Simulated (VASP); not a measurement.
# WS2 in VASP: further runs

WS2 is run at these levels: PBEsol; tasks: single point.

All numbers are computed with VASP 6.6.1; they aren't measurements. Logs are shortened: lines on timing, memory, paths and dates and some standing lists are left out, and cuts for length are marked.

## (1) The cell of the first run

The cell holds a slab with vacuum, 3 atoms: a = 3.146 Å, b = 3.146 Å, c = 16.191 Å, α = 90.00°, β = 90.00°, γ = 120.00°.

## (2) Single point, PBEsol (strain along c alone, the other axes held: -4.5 %, then relaxed in part)

INCAR

```
SYSTEM = WS2
PREC = Accurate
ENCUT = 520
EDIFF = 1E-6
ISMEAR = 0
SIGMA = 0.02
LREAL = .FALSE.
LASPH = .TRUE.
NELM = 60
ALGO = Normal
ISIF = 2
LWAVE = .FALSE.
LCHARG = .FALSE.
GGA = PS
NBANDS = 20
```

KPOINTS

```
regular mesh
0
G
  12 12 2
  0 0 0
```

POSCAR

```
WS2
1.0
    3.1457762274      0.0000000000      0.0000000000
   -1.5728881137      2.7243221276      0.0000000000
    0.0000000000      0.0000000000     16.1905171140
W S
1 2
Direct
    0.3333333333      0.6666666667      0.0000000000
    0.6666666667      0.3333333333      0.9032311916
    0.6666666667      0.3333333333      0.0967688084
```

Potentials or basis: VASP PAW PBE potentials, release 64 (W_sv, S).

The run is started by

```bash
> cat potpaw_PBE.64/W_sv/POTCAR potpaw_PBE.64/S/POTCAR > POTCAR
> mpirun -np 1 vasp_std > vasp.out
```

OUTCAR:

```text
SYSTEM = WS2
   PREC = Accurate
   ENCUT = 520
   EDIFF = 1E-6
   ISMEAR = 0
   LREAL = .FALSE.
   LASPH = .TRUE.
   NELM = 60
   ISIF = 2
   GGA = PS

 ion  position               nearest neighbor table
   1  0.333  0.667  0.000-   2 2.40   3 2.40   2 2.40   3 2.40   2 2.40   3 2.40
   2  0.667  0.333  0.903-   1 2.40   1 2.40   1 2.40
   3  0.667  0.333  0.097-   1 2.40   1 2.40   1 2.40

  LATTYP: Found a hexagonal cell.
 ALAT       =     3.1457762274
 C/A-ratio  =     5.1467478751

  Lattice vectors:

 A1 = (   3.1457762274,   0.0000000000,   0.0000000000)
 A2 = (  -1.5728881137,   2.7243221276,   0.0000000000)
 A3 = (   0.0000000000,   0.0000000000,  16.1905171140)

Analysis of symmetry for initial positions (statically):
=====================================================================
 Subroutine PRICEL returns:
 Original cell was already a primitive cell.

 Routine SETGRP: Setting up the symmetry group for a
 hexagonal supercell.

 Subroutine GETGRP returns: Found 12 space group operations
 (whereof 12 operations were pure point group operations)
 out of a pool of 24 trial point group operations.

The static configuration has the point symmetry D_3h.

Analysis of symmetry for dynamics (positions and initial velocities):
=====================================================================
 Subroutine PRICEL returns:
 Original cell was already a primitive cell.

 Routine SETGRP: Setting up the symmetry group for a
 hexagonal supercell.

 Subroutine GETGRP returns: Found 12 space group operations
 (whereof 12 operations were pure point group operations)
 out of a pool of 24 trial point group operations.

The dynamic configuration has the point symmetry D_3h.

 Subroutine INISYM returns: Found 12 space group operations
 (whereof 12 operations are pure point group operations),
 and found     1 'primitive' translations

----------------------------------------------------------------------------------------

                                     Primitive cell

  volume of cell :     138.7545

  direct lattice vectors                    reciprocal lattice vectors
     3.145776227  0.000000000  0.000000000     0.317886565  0.183531894  0.000000000
    -1.572888114  2.724322128  0.000000000     0.000000000  0.367063788  0.000000000
[... 77 lines left out ...]
 SYSTEM =  WS2
   PREC   = accura    normal or accurate (medium, high low for compatibility)
   ISTART =      0    job   : 0-new  1-cont  2-samecut
   ICHARG =      2    charge: 1-file 2-atom 10-const
   ISPIN  =      1    spin polarized calculation?
   LNONCOLLINEAR =      F non collinear calculations
   LSORBIT =      F    spin-orbit coupling
   LASPH  =      T    aspherical Exc in radial PAW
   ENCUT  =  520.0 eV  38.22 Ry    6.18 a.u.   5.85  5.85 30.10*2*pi/ulx,y,z
   NELM   =     60;   NELMIN=  2; NELMDL= -5     # of ELM steps
   EDIFF  = 0.1E-05   stopping-criterion for ELM
   LREAL  =      F    real-space projection
   EDIFFG = 0.1E-04   stopping-criterion for IOM
   NSW    =      0    number of steps for IOM
   IBRION =     -1    ionic relax: 0-MD 1-quasi-New 2-CG
   NFREE  =      0    steps in history (QN), initial steepest desc. (CG)
   ISIF   =      2    stress and relaxation
   ISYM   =      2    0-nonsym 1-usesym 2-fastsym
   POTIM  = 0.5000    time-step for ionic-motion
   TEBEG  =    0.0;   TEEND  =   0.0 temperature during run
   PSTRESS=    0.0 pullay stress
   NELECT =      26.0000    total number of electrons
   NUPDOWN=      -1.0000    fix difference up-down
   EMIN   =  10.00;   EMAX   =-10.00  energy-range for DOS
   EFERMI =   0.00;   METHOD = LEGACY
   ISMEAR =     0;   SIGMA  =   0.02  broadening in eV -4-tet -1-fermi 0-gaus
   EFERMI_NEDOS =   21; number of points for ismear=-14 and -15
   IALGO  =     38    algorithm
   IMIX   =      4    mixing-type and parameters
     AMIX     =   0.40;   BMIX     =  1.00
     AMIX_MAG =   1.60;   BMIX_MAG =  1.00
  volume/ion in A,a.u.               =      46.25       312.12
  Fermi-wavevector in a.u.,A,eV,Ry     =   0.936807  1.770309 11.940581  0.877608
  Thomas-Fermi vector in A             =   2.063854
   LORBIT       =      0    0 simple, 1 ext, 2 COOP (PROOUT), +10 PAW based schemes
   GGA     = PS    functional components
   LHFCALC =     F    Hartree Fock is set to
   AEXX    =    0.0000 exact exchange contribution
   IVDW    =     0    specifies the selected vdW correction
   LEPSILON=     F    determine dielectric tensor
   LRPA    =     F    only Hartree local field effects (RPA)
 non-spin polarized calculation
 Gauss-broadening in eV      SIGMA  =   0.02
  energy-cutoff  :      520.00
  volume of cell :      138.75
 maximum number of plane-waves:      3764
 NGX is ok and might be reduce to    24

 number of electron      25.9999997 magnetization

 Free energy of the ion-electron system (eV)
  ---------------------------------------------------
  ext. energy  EPLUGINS =         0.00000000
  ---------------------------------------------------
  free energy    TOTEN  =       -25.24915372 eV

  energy without entropy =      -25.24915372  energy(sigma->0) =      -25.24915372

 E-fermi :  -0.7525     XC(G=0):  -4.8182

 val. band max:       -0.9318937944   @ k =   0.3333   0.3333   0.0000
 cond. band min:       1.0086235253   @ k =   0.3333   0.3333   0.0000
 fundamental gap:      1.9405173197
 Fermi energy:        -0.7525062016

 k-point     1 :       0.0000    0.0000    0.0000
  band No.  band energies     occupation
      1     -74.8370      2.00000
      2     -39.1155      2.00000
      3     -38.9210      2.00000
      4     -38.9210      2.00000
      5     -15.8236      2.00000
      6     -14.1296      2.00000
[... 541 lines left out ...]
     19       6.2846      0.00000
     20       6.5647      0.00000

 [... further k-points ...]
[... 5 lines left out ...]
  --------------------------------------------------------------------------------------
  -------------------------------------------------------------------------------------
  Total        0.0387071      0.0387071      0.0462267      0.0000000      0.0000000     -0.0000000
  in kB        0.4469454      0.4469454      0.5337731      0.0000000      0.0000000     -0.0000000
  external PRESSURE =       0.4758880 kB  Pullay stress =       0.0000000 kB

 VOLUME and BASIS-vectors are now :
 -----------------------------------------------------------------------------
  energy-cutoff  :      520.00
  volume of cell :      138.75
      direct lattice vectors                 reciprocal lattice vectors
     3.145776227  0.000000000  0.000000000     0.317886565  0.183531894  0.000000000
    -1.572888114  2.724322128  0.000000000     0.000000000  0.367063788  0.000000000
     0.000000000  0.000000000 16.190517114     0.000000000  0.000000000  0.061764550

 POSITION                                       TOTAL-FORCE (eV/Angst)
 -----------------------------------------------------------------------------------
     -0.00000      1.81621      0.00000         0.000000     -0.000000      0.000000
      1.57289      0.90811     14.62378         0.000000      0.000000     -0.024036
      1.57289      0.90811      1.56674        -0.000000      0.000000      0.024036
 -----------------------------------------------------------------------------------
    total drift:                                0.000000     -0.000000     -0.000000

  FREE ENERGIE OF THE ION-ELECTRON SYSTEM (eV)
  ---------------------------------------------------
  free  energy   TOTEN  =       -25.2491537226 eV

  energy  without entropy=      -25.2491537226  energy(sigma->0) =      -25.24915372
```

OSZICAR:

```text
N       E                     dE             d eps       ncg     rms          rms(c)
DAV:   1     0.178445642423E+03    0.17845E+03   -0.13902E+04  1824   0.109E+03
DAV:   2    -0.133038706624E+02   -0.19175E+03   -0.18606E+03  1936   0.264E+02
DAV:   3    -0.262900690691E+02   -0.12986E+02   -0.12889E+02  1992   0.669E+01
[... 13 lines left out ...]
DAV:  17    -0.252491090659E+02   -0.34642E-04   -0.33689E-06  1756   0.885E-03    0.697E-03
DAV:  18    -0.252491439183E+02   -0.34852E-04   -0.22883E-06  1484   0.545E-03    0.274E-03
DAV:  19    -0.252491520224E+02   -0.81041E-05   -0.51257E-07  1596   0.246E-03    0.260E-03
DAV:  20    -0.252491533200E+02   -0.12976E-05   -0.53849E-08  1276   0.103E-03    0.128E-03
DAV:  21    -0.252491537226E+02   -0.40257E-06   -0.19465E-08  1084   0.734E-04
   1 F= -.25249154E+02 E0= -.25249154E+02  d E =-.179301E-38
```

It took 5.3 min on 1 thread of AMD EPYC 7R43 (Zen 3), shared host; peak memory 0.24 GiB.

Results:

```yaml
Free_energy: -25.2492 eV
Largest_force: 0.024 eV/Å
Band_gap_on_the_k_mesh: 1.94 eV
```

Forces in eV/Å, atoms in the order of the input:
```
W    0.000  0.000  0.000
S    0.000  0.000 -0.024
S    0.000  0.000  0.024
```

Caveat: the cell differs from its parent crystal (strain along c alone, the other axes held: -4.5 %, then relaxed in part); there is no dipole correction, which matters where the two faces differ; the PAW data sets were made with another functional, which shifts forces and pressure a little; spin-orbit coupling is left out, which moves the levels of the heavy elements.

## (3) Single point, PBEsol (strain along c alone, the other axes held: -3.0 %, then relaxed in part)

INCAR

```
SYSTEM = WS2
PREC = Accurate ; ENCUT = 520
EDIFF = 1E-6 ; ISMEAR = 0
SIGMA = 0.02 ; LREAL = .False.
LASPH = .True. ; NELM = 60
ALGO = Normal ; ISIF = 2
LWAVE = .False. ; LCHARG = .False.
GGA = PS ; NBANDS = 20
```

KPOINTS

```
Automatic mesh
0
Gamma
  12 12 2
  0 0 0
```

POSCAR

```
WS2
1.0
    3.1457762274      0.0000000000      0.0000000000
   -1.5728881137      2.7243221276      0.0000000000
    0.0000000000      0.0000000000     16.4448184299
W S
1 2
Direct
    0.3333333333      0.6666666667      0.0000000000
    0.6666666667      0.3333333333      0.9047273921
    0.6666666667      0.3333333333      0.0952726079
```

Potentials or basis: VASP PAW PBE potentials, release 64 (W_sv, S).

The run is started by

```bash
> cat potpaw_PBE.64/W_sv/POTCAR potpaw_PBE.64/S/POTCAR > POTCAR
> mpirun -np 1 vasp_std > vasp.out
```

OUTCAR:

```text
SYSTEM = WS2
   PREC = Accurate
   ENCUT = 520
   EDIFF = 1E-6
   ISMEAR = 0
   LREAL = .False.
   LASPH = .True.
   NELM = 60
   ISIF = 2
   GGA = PS

 ion  position               nearest neighbor table
   1  0.333  0.667  0.000-   2 2.40   3 2.40   2 2.40   3 2.40   2 2.40   3 2.40
   2  0.667  0.333  0.905-   1 2.40   1 2.40   1 2.40
   3  0.667  0.333  0.095-   1 2.40   1 2.40   1 2.40

  LATTYP: Found a hexagonal cell.
 ALAT       =     3.1457762274
 C/A-ratio  =     5.2275868470

  Lattice vectors:

[... 195 lines left out ...]
      6     -14.2035      2.00000
[... 541 lines left out ...]
     19       6.2152      0.00000
     20       6.4852      0.00000

 [... further k-points ...]
[... 5 lines left out ...]
  --------------------------------------------------------------------------------------
  -------------------------------------------------------------------------------------
  Total        0.0388592      0.0388592      0.0457912      0.0000000      0.0000000      0.0000000
  in kB        0.4417628      0.4417628      0.5205682      0.0000000      0.0000000      0.0000000
  external PRESSURE =       0.4680313 kB  Pullay stress =       0.0000000 kB

 VOLUME and BASIS-vectors are now :
 -----------------------------------------------------------------------------
  energy-cutoff  :      520.00
  volume of cell :      140.93
      direct lattice vectors                 reciprocal lattice vectors
     3.145776227  0.000000000  0.000000000     0.317886565  0.183531894  0.000000000
    -1.572888114  2.724322128  0.000000000     0.000000000  0.367063788  0.000000000
     0.000000000  0.000000000 16.444818430     0.000000000  0.000000000  0.060809428

 POSITION                                       TOTAL-FORCE (eV/Angst)
 -----------------------------------------------------------------------------------
     -0.00000      1.81621      0.00000        -0.000000      0.000000      0.000000
      1.57289      0.90811     14.87808         0.000000     -0.000000     -0.023690
      1.57289      0.90811      1.56674         0.000000     -0.000000      0.023690
 -----------------------------------------------------------------------------------
    total drift:                               -0.000000      0.000000      0.000000

  FREE ENERGIE OF THE ION-ELECTRON SYSTEM (eV)
  ---------------------------------------------------
  free  energy   TOTEN  =       -25.2491198356 eV

  energy  without entropy=      -25.2491198356  energy(sigma->0) =      -25.24911984
```

OSZICAR:

```text
N       E                     dE             d eps       ncg     rms          rms(c)
DAV:   1     0.178841875851E+03    0.17884E+03   -0.13973E+04  1824   0.109E+03
DAV:   2    -0.131949718542E+02   -0.19204E+03   -0.18590E+03  1956   0.260E+02
DAV:   3    -0.263119854892E+02   -0.13117E+02   -0.13026E+02  2092   0.661E+01
[... 13 lines left out ...]
DAV:  17    -0.252490705674E+02   -0.35953E-04   -0.34255E-06  1764   0.893E-03    0.710E-03
DAV:  18    -0.252491074062E+02   -0.36839E-04   -0.24427E-06  1492   0.567E-03    0.292E-03
DAV:  19    -0.252491174893E+02   -0.10083E-04   -0.68888E-07  1596   0.270E-03    0.277E-03
DAV:  20    -0.252491193116E+02   -0.18223E-05   -0.75268E-08  1336   0.113E-03    0.151E-03
DAV:  21    -0.252491198356E+02   -0.52407E-06   -0.23142E-08  1100   0.770E-04
   1 F= -.25249120E+02 E0= -.25249120E+02  d E =-.205087E-38
```

Run time: 5.8 min. Hardware: 1 thread of AMD EPYC 7R43 (Zen 3), shared host; peak memory 0.26 GiB.

What came out:

* Free energy: -25.2491 eV
* Largest force: 0.024 eV/Å
* Band gap on the k mesh: 1.94 eV

Forces on the atoms (eV/Å):
```
W    0.000  0.000  0.000
S    0.000  0.000 -0.024
S    0.000  0.000  0.024
```

Caveat: the cell differs from its parent crystal (strain along c alone, the other axes held: -3.0 %, then relaxed in part); there is no dipole correction, which matters where the two faces differ; the PAW data sets were made with another functional, which shifts forces and pressure a little; spin-orbit coupling is left out, which moves the levels of the heavy elements.

## (4) Single point, PBEsol (strain along c alone, the other axes held: -1.5 %, then relaxed in part)

INCAR

```
PREC = Accurate
ENCUT = 520
EDIFF = 1E-6
ISMEAR = 0
SIGMA = 0.02
LREAL = False
LASPH = True
NELM = 60
ALGO = Normal
ISIF = 2
LWAVE = False
LCHARG = False
GGA = PS
NBANDS = 20
```

KPOINTS

```
regular mesh
0
Gamma
  12 12 2
```

POSCAR

```
WS2
1.0
    3.1457762274      0.0000000000      0.0000000000
   -1.5728881137      2.7243221276      0.0000000000
    0.0000000000      0.0000000000     16.6991197458
W S
1 2
Direct
    0.3333333333      0.6666666667      0.0000000000
    0.6666666667      0.3333333333      0.9061781472
    0.6666666667      0.3333333333      0.0938218528
```

The run is started by

```bash
> cat potpaw_PBE.64/W_sv/POTCAR potpaw_PBE.64/S/POTCAR > POTCAR
> mpirun -np 1 vasp_std > vasp.out
```

Run time: 5.9 min. Hardware: 1 thread of AMD EPYC 7R43 (Zen 3), shared host; peak memory 0.24 GiB.

It converged, with:

```
Free energy            : -25.2491 eV
Largest force          : 0.024 eV/Å
Band gap on the k mesh : 1.94 eV
```

Forces in eV/Å, atoms in the order of the input:
```
W    0.000  0.000  0.000
S    0.000  0.000 -0.024
S    0.000  0.000  0.024
```

Levels at points of the mesh, in eV from the valence-band top:
| k point | band 10 | band 11 | band 12 | band 13 | band 14 | band 15 | band 16 | band 17 |
| --- | --- | --- | --- | --- | --- | --- | --- | --- |
| (0.00, 0.00, 0.00) | -2.19 | -1.57 | -1.57 | -0.13 | 2.99 | 2.99 | 3.17 | 3.17 |
| (0.50, 0.00, 0.00) | -3.44 | -2.19 | -1.19 | -0.96 | 3.01 | 3.43 | 4.09 | 4.86 |
| (0.00, 0.00, 0.50) | -2.19 | -1.57 | -1.57 | -0.13 | 2.99 | 2.99 | 3.17 | 3.17 |
| (0.50, 0.00, 0.50) | -3.44 | -2.19 | -1.19 | -0.96 | 3.01 | 3.43 | 4.09 | 4.86 |

Caveat: the cell differs from its parent crystal (strain along c alone, the other axes held: -1.5 %, then relaxed in part); there is no dipole correction, which matters where the two faces differ; the PAW data sets were made with another functional, which shifts forces and pressure a little; spin-orbit coupling is left out, which moves the levels of the heavy elements.

[end of part 1 of 2]
